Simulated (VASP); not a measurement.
# RaS (Pm-3m) in VASP: settings compared

RaS is run at these levels: PBE, r2SCAN; tasks: single point.

Program: VASP 6.6.1. These are calculated values, not measurements. Logs are shortened: lines on timing, memory, paths and dates and some standing lists are left out, and cuts for length are marked.

**1. The cell of the first run**

It takes space group Pm-3m (No. 221, cubic). The conventional cell has a = 4.186 Å, b = 4.186 Å, c = 4.186 Å, α = 90.00°, β = 90.00°, γ = 90.00°. Within 4.8 Å of Ra (site symmetry m-3m) lie 8 S at 3.63 Å and 6 Ra at 4.19 Å. Within 4.8 Å of S (site symmetry m-3m) lie 8 Ra at 3.63 Å and 6 S at 4.19 Å.

**2. Single point, PBE (36.68 Å³/atom)**

Input file INCAR:

```
SYSTEM = RaS
  PREC = Accurate
  ENCUT = 500
  EDIFF = 1E-6
  ISMEAR = 0
  SIGMA = 0.05
  LREAL = .FALSE.
  LASPH = .TRUE.
  NELM = 120
  ALGO = Normal
  ISIF = 2
  LWAVE = .FALSE.
  LCHARG = .TRUE.
  GGA = PE
  LELF = .TRUE.
  LVHAR = .TRUE.
  NBANDS = 15
  GGA_COMPAT = .FALSE.
```

Input file KPOINTS:

```
Automatic mesh
0
G
  6 6 6
  0 0 0
```

Input file POSCAR:

```
RaS
1.0
    4.1861164677      0.0000000000      0.0000000000
    0.0000000000      4.1861164677      0.0000000000
    0.0000000000      0.0000000000      4.1861164677
Ra S
1 1
Direct
    0.0000000000      0.0000000000      0.0000000000
    0.5000000000      0.5000000000      0.5000000000
```

Potentials or basis: VASP PAW PBE potentials, release 64 (Ra_sv, S).

Started as:

```
cat potpaw_PBE.64/Ra_sv/POTCAR potpaw_PBE.64/S/POTCAR > POTCAR
mpirun -np 1 vasp_std > vasp.out
```

OUTCAR:

```text
SYSTEM = RaS
   PREC = Accurate
   ENCUT = 500
   EDIFF = 1E-6
   ISMEAR = 0
   LREAL = .FALSE.
   LASPH = .TRUE.
   NELM = 120
   ISIF = 2
   GGA = PE

 ion  position               nearest neighbor table
   1  0.000  0.000  0.000-
   2  0.500  0.500  0.500-

  LATTYP: Found a simple cubic cell.
 ALAT       =     4.1861164677

  Lattice vectors:

 A1 = (   4.1861164677,   0.0000000000,   0.0000000000)
 A2 = (   0.0000000000,   4.1861164677,   0.0000000000)
 A3 = (   0.0000000000,   0.0000000000,   4.1861164677)

Analysis of symmetry for initial positions (statically):
=====================================================================
 Subroutine PRICEL returns:
 Original cell was already a primitive cell.

 Routine SETGRP: Setting up the symmetry group for a
 simple cubic supercell.

 Subroutine GETGRP returns: Found 48 space group operations
 (whereof 48 operations were pure point group operations)
 out of a pool of 48 trial point group operations.

The static configuration has the point symmetry O_h .

Analysis of symmetry for dynamics (positions and initial velocities):
=====================================================================
 Subroutine PRICEL returns:
 Original cell was already a primitive cell.

 Routine SETGRP: Setting up the symmetry group for a
 simple cubic supercell.

 Subroutine GETGRP returns: Found 48 space group operations
 (whereof 48 operations were pure point group operations)
 out of a pool of 48 trial point group operations.

The dynamic configuration has the point symmetry O_h .

 Subroutine INISYM returns: Found 48 space group operations
 (whereof 48 operations are pure point group operations),
 and found     1 'primitive' translations

----------------------------------------------------------------------------------------

                                     Primitive cell

  volume of cell :      73.3557

  direct lattice vectors                    reciprocal lattice vectors
     4.186116468  0.000000000  0.000000000     0.238884897  0.000000000  0.000000000
     0.000000000  4.186116468  0.000000000     0.000000000  0.238884897  0.000000000
     0.000000000  0.000000000  4.186116468     0.000000000  0.000000000  0.238884897

  length of vectors
     4.186116468  4.186116468  4.186116468     0.238884897  0.238884897  0.238884897

  position of ions in fractional coordinates (direct lattice)
     0.000000000  0.000000000  0.000000000
     0.500000000  0.500000000  0.500000000

  ion indices of the primitive-cell ions
   primitive index   ion index
                 1           1
                 2           2

----------------------------------------------------------------------------------------

 KPOINTS: Automatic mesh

Automatic generation of k-mesh.
 Grid dimensions read from file:
 generate k-points for:    6    6    6

 Generating k-lattice:

  Cartesian coordinates                     Fractional coordinates (reciprocal lattice)
     0.039814149  0.000000000  0.000000000     0.166666667  0.000000000  0.000000000
     0.000000000  0.039814149  0.000000000     0.000000000  0.166666667  0.000000000
     0.000000000  0.000000000  0.039814149     0.000000000  0.000000000  0.166666667

  Length of vectors
     0.039814149  0.039814149  0.039814149

  Shift w.r.t. Gamma in fractional coordinates (k-lattice)
     0.000000000  0.000000000  0.000000000

 Subroutine IBZKPT returns following result:
 ===========================================

 Found     20 irreducible k-points:

 Following reciprocal coordinates:
            Coordinates               Weight
  0.000000  0.000000  0.000000      1.000000
  0.166667  0.000000  0.000000      6.000000
  0.333333  0.000000  0.000000      6.000000
  0.500000  0.000000  0.000000      3.000000
  0.166667  0.166667  0.000000     12.000000
  0.333333  0.166667  0.000000     24.000000
[... 12 lines left out ...]
  0.500000  0.500000  0.333333      6.000000
  0.500000  0.500000  0.500000      1.000000
   k-points           NKPTS =     20   k-points in BZ     NKDIM =     20   number of bands    NBANDS=     15
   number of dos      NEDOS =    301   number of ions     NIONS =      2
   total plane-waves  NPLWV =  32768
   dimension x,y,z NGX =    32 NGY =   32 NGZ =   32
   dimension x,y,z NGXF=    64 NGYF=   64 NGZF=   64
   ions per type =               1   1
   NGX,Y,Z   is equivalent  to a cutoff of  12.71, 12.71, 12.71 a.u.
   NGXF,Y,Z  is equivalent  to a cutoff of  25.42, 25.42, 25.42 a.u.
 SYSTEM =  RaS
   PREC   = accura    normal or accurate (medium, high low for compatibility)
   ISTART =      0    job   : 0-new  1-cont  2-samecut
   ICHARG =      2    charge: 1-file 2-atom 10-const
   ISPIN  =      1    spin polarized calculation?
   LNONCOLLINEAR =      F non collinear calculations
   LSORBIT =      F    spin-orbit coupling
   LASPH  =      T    aspherical Exc in radial PAW
   ENCUT  =  500.0 eV  36.75 Ry    6.06 a.u.   7.63  7.63  7.63*2*pi/ulx,y,z
   NELM   =    120;   NELMIN=  2; NELMDL= -5     # of ELM steps
   EDIFF  = 0.1E-05   stopping-criterion for ELM
   LREAL  =      F    real-space projection
   EDIFFG = 0.1E-04   stopping-criterion for IOM
   NSW    =      0    number of steps for IOM
   IBRION =     -1    ionic relax: 0-MD 1-quasi-New 2-CG
   NFREE  =      0    steps in history (QN), initial steepest desc. (CG)
   ISIF   =      2    stress and relaxation
   ISYM   =      2    0-nonsym 1-usesym 2-fastsym
   POTIM  = 0.5000    time-step for ionic-motion
   TEBEG  =    0.0;   TEEND  =   0.0 temperature during run
   PSTRESS=    0.0 pullay stress
   NELECT =      16.0000    total number of electrons
   NUPDOWN=      -1.0000    fix difference up-down
   EMIN   =  10.00;   EMAX   =-10.00  energy-range for DOS
[... 5 lines left out ...]
     AMIX     =   0.40;   BMIX     =  1.00
     AMIX_MAG =   1.60;   BMIX_MAG =  1.00
  volume/ion in A,a.u.               =      36.68       247.51
  Fermi-wavevector in a.u.,A,eV,Ry     =   0.985455  1.862240 13.212914  0.971122
  Thomas-Fermi vector in A             =   2.116763
   LORBIT       =      0    0 simple, 1 ext, 2 COOP (PROOUT), +10 PAW based schemes
   GGA     = PE    functional components
   LHFCALC =     F    Hartree Fock is set to
   AEXX    =    0.0000 exact exchange contribution
   IVDW    =     0    specifies the selected vdW correction
   LEPSILON=     F    determine dielectric tensor
   LRPA    =     F    only Hartree local field effects (RPA)
 non-spin polarized calculation
 Gauss-broadening in eV      SIGMA  =   0.05
  energy-cutoff  :      500.00
  volume of cell :       73.36
 maximum number of plane-waves:      1888
 NGX is ok and might be reduce to    32
   NGX = 15   NGY = 15   NGZ = 15

 number of electron      16.0000001 magnetization

 Free energy of the ion-electron system (eV)
  ---------------------------------------------------
  ext. energy  EPLUGINS =         0.00000000
  ---------------------------------------------------
  free energy    TOTEN  =        -8.77700275 eV

  energy without entropy =       -8.77700275  energy(sigma->0) =       -8.77700275

 E-fermi :   3.0148     XC(G=0):  -8.6782

 val. band max:        2.6788534612   @ k =   0.5000   0.5000   0.0000
 cond. band min:       4.6327914774   @ k =   0.0000   0.0000   0.0000
 fundamental gap:      1.9539380163
 Fermi energy:         3.0147771540

 k-point     1 :       0.0000    0.0000    0.0000
  band No.  band energies     occupation
      1     -26.6538      2.00000
      2      -8.0755      2.00000
      3      -8.0755      2.00000
      4      -8.0755      2.00000
      5      -7.7849      2.00000
      6       2.6156      2.00000
      7       2.6156      2.00000
      8       2.6156      2.00000
      9       4.6328      0.00000
     10       4.7599      0.00000
     11       4.7599      0.00000
     12       9.4853      0.00000
     13       9.4853      0.00000
     14       9.4853      0.00000
     15      11.1769      0.00000

 k-point     2 :       0.1667    0.0000    0.0000
  band No.  band energies     occupation
      1     -26.6465      2.00000
      2      -8.5307      2.00000
      3      -8.0552      2.00000
      4      -8.0552      2.00000
      5      -7.4042      2.00000
      6       1.7653      2.00000
      7       2.5352      2.00000
      8       2.5352      2.00000
      9       4.9185      0.00000
     10       5.4296      0.00000
     11       5.6804      0.00000
     12       9.2563      0.00000
     13       9.2563      0.00000
     14       9.6130      0.00000
     15      10.2009      0.00000

 k-point     3 :       0.3333    0.0000    0.0000
  band No.  band energies     occupation
      1     -26.6319      2.00000
      2      -9.0045      2.00000
      3      -8.0140      2.00000
      4      -8.0140      2.00000
      5      -7.0572      2.00000
      6       0.7624      2.00000
      7       2.3694      2.00000
      8       2.3694      2.00000
      9       5.3243      0.00000
     10       7.0890      0.00000
     11       7.2912      0.00000
     12       8.8795      0.00000
     13       9.2187      0.00000
     14       9.2187      0.00000
     15       9.9490      0.00000
[... 271 lines left out ...]
 k-point    19 :       0.5000    0.5000    0.3333
  band No.  band energies     occupation
      1     -26.5759      2.00000
      2      -8.5831      2.00000
      3      -8.5831      2.00000
      4      -8.4054      2.00000
      5      -7.3599      2.00000
      6       1.0239      2.00000
      7       1.0239      2.00000
      8       1.1635      2.00000
      9       7.6678      0.00000
     10       8.4648      0.00000
     11       8.4648      0.00000
     12       8.4733      0.00000
     13      10.3455      0.00000
     14      10.3455      0.00000
     15      11.9850      0.00000

 k-point    20 :       0.5000    0.5000    0.5000
  band No.  band energies     occupation
      1     -26.5690      2.00000
      2      -8.5509      2.00000
      3      -8.5509      2.00000
      4      -8.5509      2.00000
      5      -7.3125      2.00000
      6       0.8187      2.00000
      7       0.8187      2.00000
      8       0.8187      2.00000
      9       9.2814      0.00000
     10       9.2814      0.00000
     11       9.2814      0.00000
     12       9.5997      0.00000
     13       9.5997      0.00000
     14       9.5997      0.00000
     15      11.8336      0.00000

------------------------ aborting loop because EDIFF is reached ----------------------------------------

  FORCE on cell =-STRESS in cart. coord.  units (eV):
  Direction    XX          YY          ZZ          XY          YZ          ZX
  --------------------------------------------------------------------------------------
  -------------------------------------------------------------------------------------
  Total       -2.3178161     -2.3178161     -2.3178161     -0.0000000      0.0000000      0.0000000
  in kB      -50.6239045    -50.6239045    -50.6239045     -0.0000000      0.0000000      0.0000000
  external PRESSURE =     -50.6239045 kB  Pullay stress =       0.0000000 kB

 VOLUME and BASIS-vectors are now :
 -----------------------------------------------------------------------------
  energy-cutoff  :      500.00
  volume of cell :       73.36
      direct lattice vectors                 reciprocal lattice vectors
     4.186116468  0.000000000  0.000000000     0.238884897  0.000000000  0.000000000
     0.000000000  4.186116468  0.000000000     0.000000000  0.238884897  0.000000000
     0.000000000  0.000000000  4.186116468     0.000000000  0.000000000  0.238884897

 POSITION                                       TOTAL-FORCE (eV/Angst)
 -----------------------------------------------------------------------------------
      0.00000      0.00000      0.00000         0.000000      0.000000      0.000000
      2.09306      2.09306      2.09306         0.000000      0.000000      0.000000
 -----------------------------------------------------------------------------------
    total drift:                                0.000000      0.000000     -0.000000

  FREE ENERGIE OF THE ION-ELECTRON SYSTEM (eV)
  ---------------------------------------------------
  free  energy   TOTEN  =        -8.7770027525 eV

  energy  without entropy=       -8.7770027525  energy(sigma->0) =       -8.77700275
```

Run time: 11 s. Hardware: 1 thread of Intel Xeon Platinum 8488C (Sapphire Rapids), shared host; peak memory 0.19 GiB.

Results:

* Free energy: -8.7770 eV
* Pressure: -5.1 GPa
* Band gap on the k mesh: 1.95 eV (least direct gap 2.02 eV)

Caveat: the cell stands under tension; spin-orbit coupling is left out, which moves the levels of the heavy elements. A k mesh can miss the band edges.

[end of part 1 of 2]
